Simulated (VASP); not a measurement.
# Nb (Fm-3m) in VASP: single point with PBEsol

Aim: the single point of Nb with PBEsol.

Everything below comes from runs of VASP 6.6.1. Logs are shortened: lines on timing, memory, paths and dates and some standing lists are left out, and cuts for length are marked.

**1. The cell of the first run**

Symmetry: Fm-3m, No. 225, cubic system. Conventional cell: a = 4.170 Å, b = 4.170 Å, c = 4.170 Å, α = 90.00°, β = 90.00°, γ = 90.00°. Within 3.9 Å of Nb (site symmetry m-3m) lie 12 Nb at 2.95 Å.

This isn't the form of Nb at room conditions, which is bcc.

**2. Single point, PBEsol**

Contents of INCAR:

```
PREC = Accurate
ENCUT = 500
EDIFF = 1E-6
ISMEAR = 0
SIGMA = 0.1
LREAL = F
LASPH = T
NELM = 120
ALGO = Normal
ISIF = 2
LWAVE = F
LCHARG = T
GGA = PS
LELF = T
LVHAR = T
NBANDS = 12
GGA_COMPAT = F
```

Contents of KPOINTS:

```
Automatic mesh
0
Gamma
  18 18 18
```

Contents of POSCAR:

```
Nb
1.0
    0.0000000000      2.0851646367      2.0851646367
    2.0851646367      0.0000000000      2.0851646367
    2.0851646367      2.0851646367      0.0000000000
Nb
1
Direct
    0.0000000000      0.0000000000      0.0000000000
```

Potentials or basis: VASP PAW PBE potentials, release 64 (Nb_sv).

Started as:

```console
$ cat potpaw_PBE.64/Nb_sv/POTCAR > POTCAR
$ mpirun -np 1 vasp_std > vasp.out
```

OUTCAR:

```text
PREC = Accurate
   ENCUT = 500
   EDIFF = 1E-6
   ISMEAR = 0
   LREAL = F
   LASPH = T
   NELM = 120
   ISIF = 2
   GGA = PS

 ion  position               nearest neighbor table
   1  0.000  0.000  0.000-

  LATTYP: Found a face centered cubic cell.
 ALAT       =     4.1703292734

  Lattice vectors:

 A1 = (   0.0000000000,   2.0851646367,   2.0851646367)
 A2 = (   2.0851646367,   0.0000000000,   2.0851646367)
 A3 = (   2.0851646367,   2.0851646367,   0.0000000000)

Analysis of symmetry for initial positions (statically):
=====================================================================
 Subroutine PRICEL returns:
 Original cell was already a primitive cell.

 Routine SETGRP: Setting up the symmetry group for a
 face centered cubic supercell.

 Subroutine GETGRP returns: Found 48 space group operations
 (whereof 48 operations were pure point group operations)
 out of a pool of 48 trial point group operations.

The static configuration has the point symmetry O_h .

Analysis of symmetry for dynamics (positions and initial velocities):
=====================================================================
 Subroutine PRICEL returns:
 Original cell was already a primitive cell.

 Routine SETGRP: Setting up the symmetry group for a
 face centered cubic supercell.

 Subroutine GETGRP returns: Found 48 space group operations
 (whereof 48 operations were pure point group operations)
 out of a pool of 48 trial point group operations.

The dynamic configuration has the point symmetry O_h .

 Subroutine INISYM returns: Found 48 space group operations
 (whereof 48 operations are pure point group operations),
 and found     1 'primitive' translations

----------------------------------------------------------------------------------------

                                     Primitive cell

  volume of cell :      18.1322

  direct lattice vectors                    reciprocal lattice vectors
     0.000000000  2.085164637  2.085164637    -0.239789219  0.239789219  0.239789219
     2.085164637  0.000000000  2.085164637     0.239789219 -0.239789219  0.239789219
     2.085164637  2.085164637  0.000000000     0.239789219  0.239789219 -0.239789219

  length of vectors
     2.948868109  2.948868109  2.948868109     0.415327111  0.415327111  0.415327111

  position of ions in fractional coordinates (direct lattice)
     0.000000000  0.000000000  0.000000000

  ion indices of the primitive-cell ions
   primitive index   ion index
                 1           1

----------------------------------------------------------------------------------------

 KPOINTS: Automatic mesh

Automatic generation of k-mesh.
 Grid dimensions read from file:
 generate k-points for:   18   18   18

 Generating k-lattice:

  Cartesian coordinates                     Fractional coordinates (reciprocal lattice)
    -0.013321623  0.013321623  0.013321623     0.055555556  0.000000000  0.000000000
     0.013321623 -0.013321623  0.013321623     0.000000000  0.055555556  0.000000000
     0.013321623  0.013321623 -0.013321623     0.000000000  0.000000000  0.055555556

  Length of vectors
     0.023073728  0.023073728  0.023073728

  Shift w.r.t. Gamma in fractional coordinates (k-lattice)
     0.000000000  0.000000000  0.000000000

 Subroutine IBZKPT returns following result:
 ===========================================

 Found    195 irreducible k-points:

 Following reciprocal coordinates:
            Coordinates               Weight
  0.000000  0.000000  0.000000      1.000000
  0.055556  0.000000  0.000000      8.000000
  0.111111  0.000000  0.000000      8.000000
  0.166667  0.000000  0.000000      8.000000
  0.222222  0.000000  0.000000      8.000000
  0.277778  0.000000  0.000000      8.000000
[... 16 lines left out ...]
 -0.277778  0.055556  0.000000     24.000000
 -0.222222  0.055556  0.000000     24.000000
 [... further k-points ...]
   k-points           NKPTS =    195   k-points in BZ     NKDIM =    195   number of bands    NBANDS=     12
   number of dos      NEDOS =    301   number of ions     NIONS =      1
   total plane-waves  NPLWV =  13824
   dimension x,y,z NGX =    24 NGY =   24 NGZ =   24
   dimension x,y,z NGXF=    48 NGYF=   48 NGZF=   48
   ions per type =               1
   NGX,Y,Z   is equivalent  to a cutoff of  13.53, 13.53, 13.53 a.u.
   NGXF,Y,Z  is equivalent  to a cutoff of  27.06, 27.06, 27.06 a.u.
 SYSTEM =  unknown system
   PREC   = accura    normal or accurate (medium, high low for compatibility)
   ISTART =      0    job   : 0-new  1-cont  2-samecut
   ICHARG =      2    charge: 1-file 2-atom 10-const
   ISPIN  =      1    spin polarized calculation?
   LNONCOLLINEAR =      F non collinear calculations
   LSORBIT =      F    spin-orbit coupling
   LASPH  =      T    aspherical Exc in radial PAW
   ENCUT  =  500.0 eV  36.75 Ry    6.06 a.u.   5.38  5.38  5.38*2*pi/ulx,y,z
   NELM   =    120;   NELMIN=  2; NELMDL= -5     # of ELM steps
   EDIFF  = 0.1E-05   stopping-criterion for ELM
   LREAL  =      F    real-space projection
   EDIFFG = 0.1E-04   stopping-criterion for IOM
   NSW    =      0    number of steps for IOM
   IBRION =     -1    ionic relax: 0-MD 1-quasi-New 2-CG
   NFREE  =      0    steps in history (QN), initial steepest desc. (CG)
   ISIF   =      2    stress and relaxation
   ISYM   =      2    0-nonsym 1-usesym 2-fastsym
   POTIM  = 0.5000    time-step for ionic-motion
   TEBEG  =    0.0;   TEEND  =   0.0 temperature during run
   PSTRESS=    0.0 pullay stress
   NELECT =      13.0000    total number of electrons
   NUPDOWN=      -1.0000    fix difference up-down
   EMIN   =  10.00;   EMAX   =-10.00  energy-range for DOS
   EFERMI =   0.00;   METHOD = LEGACY
   ISMEAR =     0;   SIGMA  =   0.10  broadening in eV -4-tet -1-fermi 0-gaus
   EFERMI_NEDOS =   21; number of points for ismear=-14 and -15
   IALGO  =     38    algorithm
   IMIX   =      4    mixing-type and parameters
     AMIX     =   0.40;   BMIX     =  1.00
     AMIX_MAG =   1.60;   BMIX_MAG =  1.00
  volume/ion in A,a.u.               =      18.13       122.36
  Fermi-wavevector in a.u.,A,eV,Ry     =   1.465229  2.768882 29.210306  2.146897
  Thomas-Fermi vector in A             =   2.581111
   LORBIT       =      0    0 simple, 1 ext, 2 COOP (PROOUT), +10 PAW based schemes
   GGA     = PS    functional components
   LHFCALC =     F    Hartree Fock is set to
   AEXX    =    0.0000 exact exchange contribution
   IVDW    =     0    specifies the selected vdW correction
   LEPSILON=     F    determine dielectric tensor
   LRPA    =     F    only Hartree local field effects (RPA)
 non-spin polarized calculation
 Gauss-broadening in eV      SIGMA  =   0.10
  energy-cutoff  :      500.00
  volume of cell :       18.13
 maximum number of plane-waves:       477
 NGX is ok and might be reduce to    24

 number of electron      13.0000000 magnetization

 Free energy of the ion-electron system (eV)
  ---------------------------------------------------
  ext. energy  EPLUGINS =         0.00000000
  ---------------------------------------------------
  free energy    TOTEN  =       -10.60982126 eV

  energy without entropy =      -10.60331279  energy(sigma->0) =      -10.60656703

 E-fermi :  11.3211     XC(G=0): -12.5971

 val. band max:       11.3126124995   @ k =   0.3333   0.1111   0.0000
 cond. band min:      11.3235352647   @ k =  -0.4444   0.2222   0.0000
 fundamental gap:      0.0109227652
 Fermi energy:        11.3211177972

 k-point     1 :       0.0000    0.0000    0.0000
  band No.  band energies     occupation
      1     -43.3397      2.00000
      2     -18.6787      2.00000
      3     -18.6787      2.00000
      4     -18.6787      2.00000
      5       4.9832      2.00000
      6      11.3967      0.28498
      7      11.3967      0.28498
      8      11.3967      0.28498
      9      14.1175      0.00000
     10      14.1175      0.00000
     11      23.1851      0.00000
     12      28.0758      0.00000

 k-point     2 :       0.0556    0.0000    0.0000
  band No.  band energies     occupation
      1     -43.3331      2.00000
      2     -18.7221      2.00000
      3     -18.6841      2.00000
      4     -18.6841      2.00000
      5       5.1037      2.00000
      6      11.3006      1.22789
      7      11.4529      0.06233
      8      11.4529      0.06233
      9      14.0652      0.00000
     10      14.0652      0.00000
     11      23.4308      0.00000
     12      27.5615      0.00000

 k-point     3 :       0.1111    0.0000    0.0000
  band No.  band energies     occupation
      1     -43.3140      2.00000
      2     -18.8458      2.00000
      3     -18.6993      2.00000
      4     -18.6993      2.00000
      5       5.4497      2.00000
      6      11.0558      1.99982
      7      11.5995      0.00008
      8      11.5995      0.00008
      9      13.9466      0.00000
     10      13.9466      0.00000
     11      24.0924      0.00000
     12      26.5492      0.00000
[... 286 lines left out ...]
 k-point    23 :      -0.2778    0.0556    0.0000
  band No.  band energies     occupation
      1     -43.1923      2.00000
      2     -19.5590      2.00000
      3     -18.8370      2.00000
      4     -18.7770      2.00000
      5       7.2688      2.00000
      6      10.6885      2.00000
      7      11.5803      0.00025
      8      11.7239      0.00000
      9      14.1752      0.00000
     10      15.1180      0.00000
     11      23.3118      0.00000
     12      26.7519      0.00000

 k-point    24 :      -0.2222    0.0556    0.0000
  band No.  band energies     occupation
      1     -43.2307      2.00000
      2     -19.3369      2.00000
      3     -18.8060      2.00000
      4     -18.7463      2.00000
      5       6.8403      2.00000
      6      10.4822      2.00000
      7      11.7568      0.00000
      8      11.8806      0.00000
      9      13.6884      0.00000
     10      14.5882      0.00000
     11      24.0515      0.00000
     12      26.7954      0.00000

 [... further k-points ...]

------------------------ aborting loop because EDIFF is reached ----------------------------------------

  FORCE on cell =-STRESS in cart. coord.  units (eV):
  Direction    XX          YY          ZZ          XY          YZ          ZX
  --------------------------------------------------------------------------------------
  -------------------------------------------------------------------------------------
  Total       -0.0370827     -0.0370827     -0.0370827      0.0000000     -0.0000000     -0.0000000
  in kB       -3.2766530     -3.2766530     -3.2766530      0.0000000     -0.0000000     -0.0000000
  external PRESSURE =      -3.2766530 kB  Pullay stress =       0.0000000 kB

 VOLUME and BASIS-vectors are now :
 -----------------------------------------------------------------------------
  energy-cutoff  :      500.00
  volume of cell :       18.13
      direct lattice vectors                 reciprocal lattice vectors
     0.000000000  2.085164637  2.085164637    -0.239789219  0.239789219  0.239789219
     2.085164637  0.000000000  2.085164637     0.239789219 -0.239789219  0.239789219
     2.085164637  2.085164637  0.000000000     0.239789219  0.239789219 -0.239789219

 POSITION                                       TOTAL-FORCE (eV/Angst)
 -----------------------------------------------------------------------------------
      0.00000      0.00000      0.00000        -0.000000     -0.000000      0.000000
 -----------------------------------------------------------------------------------
    total drift:                                0.000000      0.000000      0.000000

  FREE ENERGIE OF THE ION-ELECTRON SYSTEM (eV)
  ---------------------------------------------------
  free  energy   TOTEN  =       -10.6098212570 eV

  energy  without entropy=      -10.6033127930  energy(sigma->0) =      -10.60656703
```

Run time: 26 s. Hardware: 1 thread of Intel Xeon 8481C, shared host; peak memory 0.17 GiB.

Results:

```
Free energy            : -10.6098 eV
Pressure               : -0.3 GPa
Band gap on the k mesh : zero (an odd number of electrons rules out a gap without spin polarisation)
```

Caveat: the PAW data sets were made with another functional, which shifts forces and pressure a little.
